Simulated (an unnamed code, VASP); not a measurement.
# Hf2TiO6: VASP beside the unnamed code

```
Hf Ti O
1.0
     5.16123   -3.05755    0.00000
     5.16123    3.05755    0.00000
    -0.03563    0.00000    6.63803
Hf Ti O
2 1 6
Direct
  0.49785 0.99833 0.67150
  0.00167 0.50215 0.32850
  0.50039 0.49961 0.00000
  0.42915 0.76889 0.83691
  0.78964 0.79135 0.50067
  0.77666 0.43513 0.15389
  0.23111 0.57085 0.16309
  0.20865 0.21036 0.49933
  0.56487 0.22334 0.84611
```

Alike in both runs: functional PBE; k mesh 4 × 4 × 4; occupations gaussian, width 0.02 eV; no spin polarisation.

The unnamed code relaxed the structure, and its values are those at the end. VASP's run is a single point on that final structure, the one shown.

|  | VASP | unnamed code |
| --- | --- | --- |
| version | VASP 6.6.1 | unnamed code |
| potentials or method | VASP PAW PBE potentials, release 64 (Hf_pv, Ti_sv, O) | scalar-relativistic, plane waves, PAW |
| plane-wave cutoff (eV) | 600 | 420 |
| valence electrons in the cell | 68 | 100 |

```tsv
	VASP	unnamed code	unnamed code less VASP
gap on the k mesh at the Fermi level (eV)	4.23	4.24	+0.009
least direct gap on the mesh (eV)	4.35	4.36	+0.015
pressure (GPa)	-0.5	0.0	+0.55
rms of the force components (eV/Å)	0.075	0.001	-0.0746
```

The functional is the same, so the differences come from potentials, cutoffs and numerics. VASP's potentials hold 68 valence electrons a cell and the unnamed code's 100, so a difference there can come from the potentials and not from the codes.

Neither program's run includes spin-orbit coupling.

How long it took:

- unnamed code: 50 s of wall time on 4 threads of an Intel Xeon at 2.5 GHz (Skylake/Cascade Lake), started by `dft run input.yaml --threads 4 --pin off --max-ram 8192MiB --backend cpu --events-out ev --progress --plain --runs-dir out`.

Each run was timed once on a host shared with other jobs, which can slow it. The unnamed code's time covers its whole relaxation, of 2 steps. The unnamed code was a development build. These times show the scale of the cost.
